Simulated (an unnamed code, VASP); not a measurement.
Sb: VASP beside the unnamed code

The input INCAR:

```
SYSTEM = Sb
ALGO     = Normal         ! electronic algorithm
EDIFF    = 1E-8           ! SCF threshold, eV
ENCUT    = 400            ! plane-wave cutoff, eV
GGA      = PE             ! functional
GGA_COMPAT= .False.      
ISIF     = 2              ! what is computed and relaxed
ISMEAR   = -1             ! smearing method
LASPH    = .True.         ! aspherical terms in the spheres
LCHARG   = .False.        ! write CHGCAR
LEFG     = .True.       
LREAL    = .False.        ! projectors in reciprocal space
LWAVE    = .False.        ! write WAVECAR
NBANDS   = 8              ! bands
NELM     = 120            ! most SCF steps
PREC     = Accurate       ! precision mode
SIGMA    = 0.05           ! smearing width, eV
```

The input KPOINTS:

```
k-points
0
Gamma
  19 19 19
  0 0 0
```

POSCAR

```
Sb
1.0
   -1.5647750000      1.4903750000      2.4800000000
    1.4903750000     -1.5647750000      2.4800000000
    1.5196250000      1.5196250000     -2.5251500000
Sb
1
Direct
    0.0000000000      0.0000000000      0.0000000000
```

Input for the unnamed code:

```yaml
crystal:
  lattice:
    - [-1.564775, 1.490375, 2.48]
    - [1.490375, -1.564775, 2.48]
    - [1.519625, 1.519625, -2.52515]
  atoms:
    - { symbol: Sb, position: [0.0, 0.0, 0.0] }
kpoints:
  mp_grid: { grid: [19, 19, 19] }
scf:
  occupations: { method: fermi_dirac, width: 0.05 }
hamiltonian:
  xc: pbe
  pseudopotentials: { kind: paw }
output:
  forces: true
  stress: true
  eigenvalues: true
  efg: { contact_densities: true }
```

Change from the starting cell: equal xy, yz and zx shear strains of -3 %, PAW files.

Alike in both runs: task electric field gradients; functional PBE; k mesh 19 × 19 × 19; occupations fermi-dirac, width 0.05 eV; no spin polarisation.

|  | VASP | unnamed code |
| --- | --- | --- |
| version | VASP 6.6.1 | unnamed code |
| potentials or method | VASP PAW PBE potentials, release 64 (Sb) | PAW with the unnamed code's default frozen-core files, scalar-relativistic |
| plane-wave cutoff (eV) | 400 | 420 |
| valence electrons in the cell | 5 | 15 |

The unnamed code gave:

- pressure (GPa): 19.4
- traceless stress, the component that is largest in VASP (GPa): -0.92
- size of Vzz on the site where it differs most (V/Å²): 34.2

Problem. Estimate VASP's values.

Solution. Pressure (GPa): 19.4; traceless stress, the component that is largest in VASP (GPa): -0.93; size of Vzz on the site where it differs most (V/Å²): 34.0.

VASP's potentials hold 5 valence electrons a cell and the unnamed code's 15, so a difference there can come from the potentials and not from the codes.

Spin-orbit coupling is off throughout.

How long it took:

|  | VASP | unnamed code |
| --- | --- | --- |
| wall time | not given | 14 s |
| run on | 1 core | 1 thread |
| processor | virtual AMD Turin | Intel Xeon 6975P-C (Granite Rapids) |
| launch command | `mpirun -np 1 vasp_std > vasp.out` | `dft run input.yaml --threads 1 --pin off --max-ram 3072MiB --backend cpu --events-out ev --progress --plain --runs-dir out` |

Each time is that of a single run on a shared host, so it is rough. A time includes anything else that the run computed. The unnamed code was a development build.
